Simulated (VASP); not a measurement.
Set up this calculation in VASP 6.6.1, as the native input.

- Task: electric field gradients
- Functional: r2SCAN
- Potentials or basis: VASP PAW PBE potentials, release 64 (N)
- Cutoff: 520 eV
- k mesh: 7 × 7 × 4
- Occupations: fermi-dirac, width 0.02 eV
- Spin: no spin polarisation
- Dipole correction: no
- Further INCAR settings: ALGO = Normal; EDIFF = 1e-08; NBANDS = 18

The system is N.

```
N
1.0
     4.16723    0.00000    0.00000
    -2.08362    3.60893    0.00000
     0.00000    0.00000    7.00600
N
4
Direct
  0.33333 0.66667 0.32893
  0.33333 0.66667 0.17107
  0.66667 0.33333 0.82893
  0.66667 0.33333 0.67107
```

These files were run (other wordings do the same):

POSCAR

```
N
1.0
    4.1672328106      0.0000000000      0.0000000000
   -2.0836164053      3.6089294775      0.0000000000
    0.0000000000      0.0000000000      7.0060035100
N
4
Direct
    0.3333333333      0.6666666667      0.3289300400
    0.3333333333      0.6666666667      0.1710699600
    0.6666666667      0.3333333333      0.8289300400
    0.6666666667      0.3333333333      0.6710699600
```

INCAR.step1

```
SYSTEM = N
ALGO = Normal
EDIFF = 1E-4
ENCUT = 520
GGA = PE
ISMEAR = -1
LASPH = .TRUE.
LCHARG = .FALSE.
LREAL = .FALSE.
LWAVE = .TRUE.
NBANDS = 18
NELM = 60
PREC = Accurate
SIGMA = 0.02
```

INCAR.step2

```
SYSTEM = N
ALGO = Normal
EDIFF = 1E-8
ENCUT = 520
ISIF = 2
ISMEAR = -1
ISTART = 1
LASPH = .TRUE.
LCHARG = .FALSE.
LEFG = .TRUE.
LMIXTAU = .TRUE.
LREAL = .FALSE.
LWAVE = .FALSE.
METAGGA = R2SCAN
NBANDS = 18
NELM = 60
PREC = Accurate
SIGMA = 0.02
```

KPOINTS

```
k-points
0
G
  7 7 4
  0 0 0
```

Potentials or basis: VASP PAW PBE potentials, release 64 (N).

Run with:

```sh
$ cat potpaw_PBE.64/N/POTCAR > POTCAR
$ cp INCAR.step1 INCAR
$ mpirun -np 1 vasp_std > vasp.out
$ cp INCAR.step2 INCAR
$ mpirun -np 1 vasp_std > vasp.out
```

It gave:

```yaml
Pressure: 0.0 GPa
Largest_force: 0.173 eV/Å
Band_gap_on_the_k_mesh: 7.74 eV (least direct gap 8.01 eV)
Largest_electric_field_gradient_by_atom: N -127.4 V/Å²
```

Caveat: the standard files for N, O and F lose accuracy on very short bonds; without QUAD_EFG the Cq values of the log hold for a quadrupole moment of 1 mb, not for the nuclei; the PAW data sets were made with another functional, which shifts forces and pressure a little.

Run time: 4.4 min on 1 thread of Intel(R) Xeon(R) Processor (Emerald Rapids) (shared host), peak memory 0.23 GiB.
